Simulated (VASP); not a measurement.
Wanted: the native input for a VASP 6.6.1 run.

```
Task                   : single point
Functional             : PBE
Dispersion             : D3(BJ)
Potentials or basis    : VASP PAW PBE potentials, release 64 (Al, H)
Cutoff                 : 520 eV
k mesh                 : 2 × 2 × 2
Occupations            : fermi-dirac, width 0.1 eV
Spin                   : no spin polarisation
Dipole correction      : no
Further INCAR settings : LREAL = Auto; ALGO = Normal; EDIFF = 1e-06; NBANDS = 70
```

The structure of Al32H (a cell with a defect) lies in POSCAR:

```
Al32H
1.0
    8.1000000000      0.0000000000      0.0000000000
    0.0000000000      8.1000000000      0.0000000000
    0.0000000000      0.0000000000      8.1000000000
Al H
32 1
Direct
    0.4998228139      0.0025489215     -0.0026589271
    0.7505878678      0.2474079324     -0.0026900173
    0.7494334390     -0.0010840079      0.2506560176
   -0.0005501247     -0.0008211180      0.0006391170
    0.2511018920      0.2508308151      0.0007083313
    0.5011459565      0.5008817613      0.0008688233
    0.7493946594      0.7491365826      0.0008625795
    0.2476005793      0.0025579140      0.2495834807
    0.5011241514      0.2510971078      0.2507239789
    0.7595237948      0.4908459901      0.2406159335
    0.5011356391     -0.0010714693      0.4989579549
    0.7493849513      0.2510976590      0.4989888952
    0.7505056405      0.0025495606      0.7524530674
    0.0027471272      0.4995581485     -0.0026832948
    0.2476056507      0.7503270667     -0.0026646043
    0.0027510265      0.2474110582      0.2494667066
    0.2514468160      0.5008002782      0.2506650043
    0.4911489306      0.7591903666      0.2406134216
    0.0027133719      0.0025390669      0.5002690177
    0.2475597900      0.2473890289      0.5001935975
    0.4909563027      0.4906478100      0.5091658053
    0.7594649644      0.7591300954      0.5089123551
    0.2511382296     -0.0009244807      0.7489517546
    0.4998635730      0.2473908461      0.7525005785
    0.7494248545      0.5007998356      0.7486862292
   -0.0007217032      0.7491196987      0.2507118922
   -0.0007289834      0.5008792047      0.4989501776
    0.2514306516      0.7491386928      0.4990006076
   -0.0005941020      0.2508051895      0.7490131310
    0.2475563851      0.4997150529      0.7525053333
    0.5011121756      0.7491196221      0.7487036447
    0.0027171698      0.7503618319      0.7524447812
    0.6252138090      0.6249662379      0.3748669262
```

One way to write it, as run:

INCAR

```
SYSTEM = Al32H
PREC = Accurate ; ENCUT = 520
EDIFF = 1E-6 ; ISMEAR = -1
SIGMA = 0.1 ; LREAL = Auto
LASPH = .True. ; NELM = 100
ALGO = Normal ; ISIF = 2
LWAVE = .False. ; LCHARG = .False.
GGA = PE ; IVDW = 12
NBANDS = 70
```

KPOINTS

```
Automatic mesh
0
Gamma
  2 2 2
  0 0 0
```

Potentials or basis: VASP PAW PBE potentials, release 64 (Al, H).

Run with:

```sh
$ cat potpaw_PBE.64/Al/POTCAR potpaw_PBE.64/H/POTCAR > POTCAR
$ mpirun -np 1 vasp_std > vasp.out
```

It gave:

```yaml
Pressure: -3.0 GPa
Largest_force: 0.010 eV/Å
Band_gap_on_the_k_mesh: zero (an odd number of electrons rules out a gap without spin polarisation)
Dispersion_energy_per_atom: -0.328 eV
```

Caveat: the k points lie up to 0.39 Å⁻¹ apart, too coarse for converged energies and pressures of a metal.

It took 3.2 min on 1 thread of Intel(R) Xeon(R) 6975P-C (Granite Rapids) (shared host), peak memory 0.55 GiB.
